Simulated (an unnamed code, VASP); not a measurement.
**Two plane-wave programs on SnO2**

```
Sn O
1.0
     3.25358    0.00000    0.00000
    -1.62679    2.81768    0.00000
     0.00000    0.00000    9.66280
Sn O
2 4
Direct
  0.00000 0.00000 0.50000
  0.00000 0.00000 0.00000
  0.66667 0.33333 0.40179
  0.66667 0.33333 0.09821
  0.33333 0.66667 0.59821
  0.33333 0.66667 0.90179
```

Alike in both runs: task single point; functional PBE; dispersion D3(BJ); k mesh 12 × 12 × 4; occupations gaussian, width 0.05 eV; no spin polarisation.

|  | VASP | unnamed code |
| --- | --- | --- |
| version | VASP 6.6.1 | unnamed code |
| potentials or method | VASP PAW PBE potentials, release 64 (Sn_d, O) | scalar-relativistic, plane waves, PAW |
| plane-wave cutoff (eV) | 520 | 520 |
| valence electrons in the cell | 52 | 52 |

The unnamed code gave:

- gap on the k mesh at the Fermi level (eV): 1.66
- least direct gap on the mesh (eV): 2.10
- pressure (GPa): 1.2
- traceless stress, the component that is largest in VASP (GPa): 4.44
- rms of the force components (eV/Å): 0.249

Question: Which values does VASP return?

Answer: gap on the k mesh at the Fermi level (eV): 1.63; least direct gap on the mesh (eV): 2.09; pressure (GPa): 1.8; traceless stress, the component that is largest in VASP (GPa): 4.03; rms of the force components (eV/Å): 0.273.

Atom by atom the forces differ by 0.024 eV/Å (rms over components).

Run times:

|  | VASP | unnamed code |
| --- | --- | --- |
| wall time | not given | 2.9 s |
| run on | 1 core | 1 thread |
| processor | AMD EPYC 9R45 (Zen 5) | AMD EPYC 9R45 (Zen 5) |
| launch command | `mpirun -np 1 vasp_std > vasp.out` | `dft run input.yaml --threads 1 --pin off --max-ram 2048MiB --backend cpu --events-out ev --progress --plain --runs-dir out` |

Each time is that of a single run on a host shared with other jobs, which can slow it. A time includes anything else that the run computed. The unnamed code was a development build.
